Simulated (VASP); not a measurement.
Crystal: Ta.

```
Ta
1.0
     2.96696    0.00000    0.00000
    -1.48348    2.56946    0.00000
     0.00000    0.00000    4.80647
Ta
2
Direct
  0.33333 0.66667 0.25000
  0.66667 0.33333 0.75000
```

This isn't the form of Ta at room conditions, which is bcc.

| Item | Value |
| --- | --- |
| Program | VASP 6.6.1 |
| Task | relaxation of cell and atoms |
| Functional | PBE |
| Potentials or basis | VASP PAW PBE potentials, release 64 (Ta_pv) |
| Cutoff | 500 eV |
| k mesh | 17 × 17 × 9 |
| Occupations | fermi-dirac, width 0.05 eV |
| Spin | no spin polarisation |

At the start: pressure 4.4 GPa; volume 18.32 Å³/atom.

Problem. Where does the relaxation end?

Solution. Over 7 steps the energy falls by 55.8 meV/atom and the volume is 18.74 Å³/atom (+2.3 %); space group P6_3/mmc (No. 194, to 0.1 Å) before and after.

Step by step:
```csv
step,energy change (eV),largest force (eV/Å),pressure (GPa),volume (Å³)
1,0.0000,0.0000,4.38,36.64
2,-0.0513,0.0000,-8.46,39.31
3,-0.0662,0.0000,-4.82,38.44
4,-0.1033,0.0000,-0.40,37.63
5,-0.1093,0.0000,-1.72,37.84
6,-0.1099,0.0000,1.52,37.18
7,-0.1116,0.0000,0.01,37.49
```

Final structure:
```
CELL_PARAMETERS angstrom
2.90187 0.00000 0.00000
-1.45093 2.51309 0.00000
0.00000 0.00000 5.14013
ATOMIC_POSITIONS crystal
Ta 0.33333 0.66667 0.25000
Ta 0.66667 0.33333 0.75000
```

The PBE cell relaxation behind this (2 atoms in its input) took 8.5 min (wall time) on one MPI rank of Intel Xeon 8259CL. Launch command: `mpirun -np 1 vasp_std > vasp.out`. The host was shared, so the time is rough.
